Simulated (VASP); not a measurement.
# TePt (P6_3/mmc) in VASP: notebook, part 2 of 2

VASP 6.6.1. The steps go on from the part before.

## 3. Relaxation of shape and atoms at fixed volume, PBEsol (22.04 Å³/atom)

This run uses another cell than the first one, of 22.04 Å³/atom.

Contents of INCAR:

```
ALGO = Normal ; EDIFF = 1E-7
EDIFFG = -0.01 ; ENCUT = 600
GGA = PS ; IBRION = 2
ISIF = 4 ; ISMEAR = 0
LASPH = True ; LCHARG = False
LREAL = False ; LWAVE = False
NELM = 60 ; NSW = 50
PREC = Accurate ; SIGMA = 0.1
```

Contents of KPOINTS:

```
k-points
0
Gamma
  12 12 8
```

Contents of POSCAR:

```
TePt
1.0
    4.2649632323      0.0000000000      0.0000000000
   -2.1324816162      3.6935665054      0.0000000000
    0.0000000000      0.0000000000      5.5965206432
Te Pt
2 2
Direct
    0.3333333333      0.6666666667      0.2500000000
    0.6666666667      0.3333333333      0.7500000000
    0.0000000000      0.0000000000      0.0000000000
    0.0000000000      0.0000000000      0.5000000000
```

Potentials or basis: VASP PAW PBE potentials, release 64 (Te, Pt).

Started as:

```
> cat potpaw_PBE.64/Te/POTCAR potpaw_PBE.64/Pt/POTCAR > POTCAR
> mpirun -np 1 vasp_std > vasp.out
```

OUTCAR:

```text
EDIFF = 1E-7
   EDIFFG = -0.01
   ENCUT = 600
   GGA = PS
   IBRION = 2
   ISIF = 4
   ISMEAR = 0
   LASPH = True
   LREAL = False
   NELM = 60
   NSW = 50
   PREC = Accurate

 ion  position               nearest neighbor table
   1  0.333  0.667  0.250-   3 2.83   4 2.83   3 2.83   4 2.83   3 2.83   4 2.83
   2  0.667  0.333  0.750-   3 2.83   4 2.83   3 2.83   4 2.83   3 2.83   4 2.83
   3  0.000  0.000  0.000-   4 2.80   4 2.80   1 2.83   2 2.83   2 2.83   1 2.83   2 2.83   1 2.83

   4  0.000  0.000  0.500-   3 2.80   3 2.80   1 2.83   2 2.83   2 2.83   1 2.83   2 2.83   1 2.83

  LATTYP: Found a hexagonal cell.
[... 805 lines left out ...]
  -------------------------------------------------------------------------------------
  Total       -2.1102584     -2.1102584     -2.1675558      0.0000000      0.0000000      0.0000000
  in kB      -38.3501343    -38.3501343    -39.3914108      0.0000000      0.0000000      0.0000000
  external PRESSURE =     -38.6972265 kB  Pullay stress =       0.0000000 kB

 VOLUME and BASIS-vectors are now :
 -----------------------------------------------------------------------------
  energy-cutoff  :      600.00
  volume of cell :       88.16
      direct lattice vectors                 reciprocal lattice vectors
     4.267764004  0.000000000  0.000000000     0.234314737  0.135281676  0.000000000
    -2.133882002  3.695992045 -0.000000000    -0.000000000  0.270563353  0.000000000
     0.000000000 -0.000000000  5.589177485    -0.000000000  0.000000000  0.178917203

 POSITION                                       TOTAL-FORCE (eV/Angst)
 -----------------------------------------------------------------------------------
     -0.00000      2.46399      1.39729         0.000000      0.000000      0.000000
      2.13388      1.23200      4.19188        -0.000000     -0.000000      0.000000
      2.13388      3.69599     -0.00000        -0.000000      0.000000      0.000000
      2.13388      3.69599      2.79459        -0.000000      0.000000      0.000000
 -----------------------------------------------------------------------------------
    total drift:                               -0.000000      0.000000      0.000000

  FREE ENERGIE OF THE ION-ELECTRON SYSTEM (eV)
  ---------------------------------------------------
  free  energy   TOTEN  =       -21.8116596756 eV

  energy  without entropy=      -21.7989966441  energy(sigma->0) =      -21.80532816

 reached required accuracy - stopping structural energy minimisation
```

Run time: 2.2 min. Hardware: 1 thread of Intel Xeon 6975P-C (Granite Rapids), shared host; peak memory 0.37 GiB.

Results:

| Property | Result |
| --- | --- |
| Free energy | -21.8117 eV |
| Energy gained by relaxing | 0.0 meV/atom |
| Ionic steps | 2 |
| Pressure after relaxing | -3.9 GPa |
| Band gap on the k mesh | zero (bands 16 and 17 overlap by 1.38 eV) |

Stress tensor (GPa, compression positive):
```
-3.84  0.00  0.00
 0.00 -3.84  0.00
 0.00  0.00 -3.94
```

The path:
```tsv
step	energy change (eV)	largest force (eV/Å)	pressure (GPa)	volume (Å³)
1	0.0000	0.0000	-3.88	88.16
2	-0.0001	0.0000	-3.87	88.16
```

Final structure:
```cif
data_structure
_symmetry_space_group_name_H-M 'P 1'
_symmetry_Int_Tables_number 1
_cell_length_a 4.2678
_cell_length_b 4.2678
_cell_length_c 5.5892
_cell_angle_alpha 90.000
_cell_angle_beta 90.000
_cell_angle_gamma 120.000
_cell_volume 88.16
loop_
_atom_site_label
_atom_site_type_symbol
_atom_site_fract_x
_atom_site_fract_y
_atom_site_fract_z
_atom_site_occupancy
Te1 Te 0.33333 0.66667 0.25000 1
Te2 Te 0.66667 0.33333 0.75000 1
Pt1 Pt 0.00000 0.00000 0.00000 1
Pt2 Pt 0.00000 0.00000 0.50000 1
```

Caveat: the PAW data sets were made with another functional, which shifts forces and pressure a little; spin-orbit coupling is left out, which moves the levels of the heavy elements.

## 4. Relaxation of shape and atoms at fixed volume, PBEsol (22.68 Å³/atom)

This run uses another cell than the first one, of 22.68 Å³/atom.

Contents of INCAR:

```
PREC = Accurate ; ENCUT = 600
EDIFF = 1E-6 ; ISMEAR = 0
SIGMA = 0.1 ; LREAL = F
LASPH = T ; NELM = 60
ALGO = Normal ; ISIF = 4
LWAVE = F ; LCHARG = F
GGA = PS ; IBRION = 2
NSW = 50 ; EDIFFG = -0.01
```

Contents of KPOINTS:

```
Automatic mesh
0
Gamma
  12 12 8
```

Contents of POSCAR:

```
TePt
1.0
    4.3122821607      0.0000000000      0.0000000000
   -2.1561410804      3.7345458994      0.0000000000
    0.0000000000      0.0000000000      5.6338203479
Te Pt
2 2
Direct
    0.3333333333      0.6666666667      0.2500000000
    0.6666666667      0.3333333333      0.7500000000
    0.0000000000      0.0000000000      0.0000000000
    0.0000000000      0.0000000000      0.5000000000
```

Started as:

```
> cat potpaw_PBE.64/Te/POTCAR potpaw_PBE.64/Pt/POTCAR > POTCAR
> mpirun -np 1 vasp_std > vasp.out
```

Wall time 2.3 min (1 thread of Intel Xeon 6975P-C (Granite Rapids), shared host); peak memory 0.38 GiB.

The run converged. Its results:

* Free energy: -21.7241 eV
* Energy gained by relaxing: 0.0 meV/atom
* Ionic steps: 2
* Pressure after relaxing: -7.0 GPa
* Band gap on the k mesh: zero (bands 16 and 17 overlap by 1.35 eV)

Final structure:
```
Te Pt
1.0
     4.31361    0.00000    0.00000
    -2.15680    3.73569    0.00000
     0.00000    0.00000    5.63036
Te Pt
2 2
Direct
  0.33333 0.66667 0.25000
  0.66667 0.33333 0.75000
  0.00000 0.00000 0.00000
  0.00000 0.00000 0.50000
```

Levels at points of the mesh, in eV from the Fermi level:
```tsv
k point	band 14	band 15	band 16	band 17	band 18	band 19
(0.00, 0.00, 0.00)	-1.53	0.23	0.61	1.20	1.79	2.02
(0.50, 0.00, 0.00)	-1.84	-1.68	-1.60	1.31	2.34	3.47
(0.00, 0.00, 0.50)	-2.47	0.92	0.92	0.92	0.92	3.67
(0.50, 0.00, 0.50)	-2.67	-0.36	-0.36	0.33	0.33	2.53
```

Caveat: the PAW data sets were made with another functional, which shifts forces and pressure a little; spin-orbit coupling is left out, which moves the levels of the heavy elements.

## 5. Overview

| cell | gap on the mesh (eV) | pressure (GPa) |
| --- | --- | --- |
| relaxed from a = 4.180, b = 4.180, c = 5.486 Å, angles 90.0, 90.0, 120.0°, 4 atoms | none | 4.4 |
| relaxed from a = 4.265, b = 4.265, c = 5.597 Å, angles 90.0, 90.0, 120.0°, 4 atoms | none | -3.9 |
| relaxed from a = 4.312, b = 4.312, c = 5.634 Å, angles 90.0, 90.0, 120.0°, 4 atoms | none | -7.0 |

Alike in all rows: task relaxation of shape and atoms at fixed volume; level PBEsol; potentials or basis VASP PAW PBE potentials, release 64 (Te, Pt); no spin polarisation; k mesh 12 × 12 × 8; cutoff (eV) 600; smearing gaussian 0.1 eV.

Caveats: the PAW data sets were made with another functional, which shifts forces and pressure a little; spin-orbit coupling is left out, which moves the levels of the heavy elements.

Total energies depend on the potentials used, so only differences within one code and one set of settings carry meaning.
